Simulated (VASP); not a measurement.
# InSe in VASP: single point with PBEsol+D4

Aim: the single point of InSe with PBEsol+D4.

Everything below comes from runs of VASP 6.6.1. Logs are shortened: lines on timing, memory, paths and dates and some standing lists are left out, and cuts for length are marked.

## 1. The cell of the first run

The cell holds a sheet with vacuum, 4 atoms: a = 3.966 Å, b = 3.966 Å, c = 34.520 Å, α = 90.00°, β = 90.00°, γ = 120.00°.

## 2. Single point, PBEsol+D4

File INCAR:

```
ALGO = Normal
DIPOL = 0.5 0.5 0.280
EDIFF = 1E-6
ENCUT = 400
GGA = PS
GGA_COMPAT = False
IDIPOL = 3
ISIF = 2
ISMEAR = 0
IVDW = 13
LASPH = True
LCHARG = False
LDIPOL = True
LREAL = False
LWAVE = False
NBANDS = 27
NELM = 120
NELMDL = -8
PREC = Accurate
SIGMA = 0.03
```

File KPOINTS:

```
k-points
0
Gamma
  12 12 1
```

File POSCAR:

```
InSe
1.0
    3.9664111344      0.0000000000      0.0000000000
   -1.9832055672      3.4350128042      0.0000000000
    0.0000000000      0.0000000000     34.5200000026
Se In
2 2
Direct
    0.6666666667      0.3333333333      0.2029569559
    0.6666666667      0.3333333333      0.3578773430
    0.3333333333      0.6666666667      0.2404390499
    0.3333333333      0.6666666667      0.3203952490
```

Potentials or basis: VASP PAW PBE potentials, release 64 (Se, In_d).

Launch:

```console
$ cat potpaw_PBE.64/Se/POTCAR potpaw_PBE.64/In_d/POTCAR > POTCAR
$ mpirun -np 1 vasp_std > vasp.out
```

OUTCAR:

```text
EDIFF = 1E-6
   ENCUT = 400
   GGA = PS
   ISIF = 2
   ISMEAR = 0
   IVDW = 13
   LASPH = True
   LREAL = False
   NELM = 120
   NELMDL = -8
   PREC = Accurate

 ion  position               nearest neighbor table
   1  0.667  0.333  0.203-   3 2.63   3 2.63   3 2.63
   2  0.667  0.333  0.358-   4 2.63   4 2.63   4 2.63
   3  0.333  0.667  0.240-   1 2.63   1 2.63   1 2.63   4 2.76
   4  0.333  0.667  0.320-   2 2.63   2 2.63   2 2.63   3 2.76

  LATTYP: Found a hexagonal cell.
 ALAT       =     3.9664111344
 C/A-ratio  =     8.7030816607

  Lattice vectors:

 A1 = (   3.9664111344,   0.0000000000,   0.0000000000)
 A2 = (  -1.9832055672,   3.4350128042,   0.0000000000)
 A3 = (   0.0000000000,   0.0000000000,  34.5200000026)

Analysis of symmetry for initial positions (statically):
=====================================================================
 Subroutine PRICEL returns:
 Original cell was already a primitive cell.

 Routine SETGRP: Setting up the symmetry group for a
 hexagonal supercell.

 Subroutine GETGRP returns: Found 12 space group operations
 (whereof  6 operations were pure point group operations)
 out of a pool of 24 trial point group operations.

The static configuration has the point symmetry C_3v.
 The point group associated with its full space group is D_3h.

Analysis of symmetry for dynamics (positions and initial velocities):
=====================================================================
 Subroutine PRICEL returns:
 Original cell was already a primitive cell.

 Routine SETGRP: Setting up the symmetry group for a
 hexagonal supercell.

 Subroutine GETGRP returns: Found 12 space group operations
 (whereof  6 operations were pure point group operations)
 out of a pool of 24 trial point group operations.

The dynamic configuration has the point symmetry C_3v.
 The point group associated with its full space group is D_3h.

 Subroutine INISYM returns: Found 12 space group operations
 (whereof  6 operations are pure point group operations),
 and found     1 'primitive' translations

----------------------------------------------------------------------------------------

                                     Primitive cell

  volume of cell :     470.3237

  direct lattice vectors                    reciprocal lattice vectors
     3.966411134  0.000000000  0.000000000     0.252117082  0.145559865  0.000000000
[... 90 lines left out ...]
   ISIF   =      2    stress and relaxation
   ISYM   =      2    0-nonsym 1-usesym 2-fastsym
   POTIM  = 0.5000    time-step for ionic-motion
   TEBEG  =    0.0;   TEEND  =   0.0 temperature during run
   PSTRESS=    0.0 pullay stress
   NELECT =      38.0000    total number of electrons
   NUPDOWN=      -1.0000    fix difference up-down
   EMIN   =  10.00;   EMAX   =-10.00  energy-range for DOS
   EFERMI =   0.00;   METHOD = LEGACY
   ISMEAR =     0;   SIGMA  =   0.03  broadening in eV -4-tet -1-fermi 0-gaus
   EFERMI_NEDOS =   21; number of points for ismear=-14 and -15
   IALGO  =     38    algorithm
   IMIX   =      4    mixing-type and parameters
     AMIX     =   0.40;   BMIX     =  1.00
     AMIX_MAG =   1.60;   BMIX_MAG =  1.00
  volume/ion in A,a.u.               =     117.58       793.48
  Fermi-wavevector in a.u.,A,eV,Ry     =   0.707735  1.337424  6.814998  0.500888
  Thomas-Fermi vector in A             =   1.793862
   LORBIT       =      0    0 simple, 1 ext, 2 COOP (PROOUT), +10 PAW based schemes
   GGA     = PS    functional components
   LHFCALC =     F    Hartree Fock is set to
   AEXX    =    0.0000 exact exchange contribution
   IVDW    =    13    specifies the selected vdW correction
   LEPSILON=     F    determine dielectric tensor
   LRPA    =     F    only Hartree local field effects (RPA)
 non-spin polarized calculation
 Gauss-broadening in eV      SIGMA  =   0.03
  energy-cutoff  :      400.00
  volume of cell :      470.32
 maximum number of plane-waves:      8657
 NGX is ok and might be reduce to    28

 dipolmoment           0.000000      0.000000     -0.000005 electrons x Angstroem

 number of electron      38.0000006 magnetization

 dipolmoment           0.000000      0.000000      0.000005 electrons x Angstroem

 Free energy of the ion-electron system (eV)
  ---------------------------------------------------
  ext. energy  EPLUGINS =         0.00000000
  ---------------------------------------------------
  free energy    TOTEN  =       -15.55359012 eV

  energy without entropy =      -15.55359012  energy(sigma->0) =      -15.55359012

 E-fermi :  -3.5678     XC(G=0):  -2.5266

 val. band max:       -3.7546947612   @ k =   0.1667  -0.0000   0.0000
 cond. band min:      -1.9921252850   @ k =   0.0000   0.0000   0.0000
 fundamental gap:      1.7625694763
 Fermi energy:        -3.5677722692

 k-point     1 :       0.0000    0.0000    0.0000
  band No.  band energies     occupation
      1     -17.7020      2.00000
      2     -17.4969      2.00000
      3     -17.4969      2.00000
      4     -17.4036      2.00000
      5     -17.4036      2.00000
      6     -17.3943      2.00000
[... 559 lines left out ...]
     26       4.0506      0.00000
     27       4.3856      0.00000

------------------------ aborting loop because EDIFF is reached ----------------------------------------

 vacuum level on the upper side and lower side of the slab       (xc-potential included)        -0.006        -0.006

  DFT-D4 for vdW energy calculation

  Edisp (eV):   -0.54367

  FORCE on cell =-STRESS in cart. coord.  units (eV):
  Direction    XX          YY          ZZ          XY          YZ          ZX
  --------------------------------------------------------------------------------------
  -------------------------------------------------------------------------------------
  Total       0.02466     0.02466     0.00876     0.00000     0.00000     0.00000
  in kB       0.08400     0.08400     0.02985     0.00000     0.00000     0.00000
  external pressure =        0.07 kB  Pullay stress =        0.00 kB

 VOLUME and BASIS-vectors are now :
 -----------------------------------------------------------------------------
  energy-cutoff  :      400.00
  volume of cell :      470.32
      direct lattice vectors                 reciprocal lattice vectors
     3.966411134  0.000000000  0.000000000     0.252117082  0.145559865  0.000000000
    -1.983205567  3.435012804  0.000000000     0.000000000  0.291119730  0.000000000
     0.000000000  0.000000000 34.520000003     0.000000000  0.000000000  0.028968714

 POSITION                                       TOTAL-FORCE (eV/Angst)
 -----------------------------------------------------------------------------------
      1.98321      1.14500      7.00607        -0.000000      0.000000     -0.019594
      1.98321      1.14500     12.35393        -0.000000      0.000000      0.019594
     -0.00000      2.29001      8.29996         0.000000     -0.000000      0.019233
     -0.00000      2.29001     11.06004         0.000000     -0.000000     -0.019233
 -----------------------------------------------------------------------------------
    total drift:                                0.000001     -0.000000     -0.000006

  FREE ENERGIE OF THE ION-ELECTRON SYSTEM (eV)
  ---------------------------------------------------
  free  energy   TOTEN  =       -16.0972604559 eV

  energy  without entropy=      -16.0972604559  energy(sigma->0) =      -16.09726046

 vacuum level on the upper side and lower side of the slab         2.275         2.275
```

Wall time 2.7 min (1 thread of Intel Xeon 8481C, shared host); peak memory 0.52 GiB.

Results:

- Free energy: -16.0973 eV
- Largest force: 0.020 eV/Å
- Band gap on the k mesh: 1.76 eV (least direct gap 1.84 eV)
- Dispersion energy per atom: -0.136 eV

Forces in eV/Å, atoms in the order of the input:
```
Se   0.000  0.000 -0.020
Se   0.000  0.000  0.020
In   0.000  0.000  0.019
In   0.000  0.000 -0.019
```

Caveat: the PAW data sets were made with another functional, which shifts forces and pressure a little; spin-orbit coupling is left out, which moves the levels of the heavy elements.
